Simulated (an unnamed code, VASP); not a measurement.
Two plane-wave programs on Cu2H3

```
Cu H
1.0
     3.11218    0.00000    0.00000
     0.00000    3.11218    0.00000
     0.00000    0.00000    4.58386
Cu H
2 3
Cartesian
  0.0000 0.0000 3.3056
  1.5561 1.5561 1.3284
  1.5561 0.0000 4.5539
  0.0000 1.5561 4.5539
  0.0000 0.0000 1.2474
```

Change from the starting cell: species swapped into the Cu3Te2 type (P4mm, No. 99).

Alike in both runs: task relaxation of cell and atoms; functional PBE; k mesh 6 × 6 × 4; occupations gaussian, width 0.1 eV; no spin polarisation.

|  | VASP | unnamed code |
| --- | --- | --- |
| version | VASP 6.6.1 | unnamed code |
| potentials or method | VASP PAW PBE potentials, release 64 (Cu, H) | scalar-relativistic, plane waves, PAW |
| plane-wave cutoff (eV) | 600 | 420 |
| valence electrons in the cell | 25 | 41 |

The unnamed code gave:

| Item | Value |
| --- | --- |
| gap on the k mesh at the Fermi level, each at its own relaxed structure (eV) | none |
| relaxed volume (Å³/atom) | 7.23 |
| relaxed length of the cell vector where the two differ most in proportion (Å) | 4.475 |

Estimate VASP's values.

gap on the k mesh at the Fermi level, each at its own relaxed structure (eV): none; relaxed volume (Å³/atom): 7.32; relaxed length of the cell vector where the two differ most in proportion (Å): 4.563.

A gap of «none» marks a metal or a gap that the smearing closes. VASP's potentials hold 25 valence electrons a cell and the unnamed code's 41, so a difference there can come from the potentials and not from the codes.

Noted on VASP's run: the volume moved by over 15 %.

Cost of the runs:

|  | VASP | unnamed code |
| --- | --- | --- |
| wall time | not given | 32 s |
| run on | 1 core | 1 thread |
| processor | Intel Xeon Platinum 8259CL (Skylake/Cascade Lake) | Arm Neoverse V2 |
| launch command | `mpirun -np 1 vasp_std > vasp.out` | `dft run input.yaml --threads 1 --pin off --max-ram 2560MiB --backend cpu --events-out ev --progress --plain --runs-dir out` |

Each run was timed once on a shared host, so it is rough. The unnamed code's time covers its whole relaxation, of 11 steps. The unnamed code was a development build. These times show the scale of the cost.
